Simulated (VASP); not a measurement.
Rh, 1 atom in the cell. It takes space group Immm (No. 71, orthorhombic). Conventional cell: a = 2.668 Å, b = 2.749 Å, c = 3.831 Å, α = 90.00°, β = 90.00°, γ = 90.00°. Rh (site symmetry mmm) has 12 Rh at 2.67 to 2.75 Å within 3.5 Å.  This cell differs from its parent crystal: xy shear strain of -3 %.

```yaml
Program: VASP 6.6.1
Task: electric field gradients
Functional: PBE
Potentials_or_basis: VASP PAW PBE potentials, release 64 (Rh_pv)
Cutoff: 520 eV
k_mesh: 16 × 16 × 16
Occupations: fermi-dirac, width 0.05 eV
Spin: no spin polarisation
Dipole_correction: no
Further_INCAR_settings: ALGO = Normal; EDIFF = 1e-08; NBANDS = 14
```

Potentials or basis: VASP PAW PBE potentials, release 64 (Rh_pv).

Command:

```bash
$ cat potpaw_PBE.64/Rh_pv/POTCAR > POTCAR
$ mpirun -np 1 vasp_std > vasp.out
```

Hardware: 1 thread of Intel Xeon 8259CL, with other jobs on the host.

Estimate the wall time of this run.

It took 2.5 min on 1 thread of Intel Xeon 8259CL, with other jobs on the host, peak memory 0.22 GiB. Counts: scf iterations 13, k points 621.
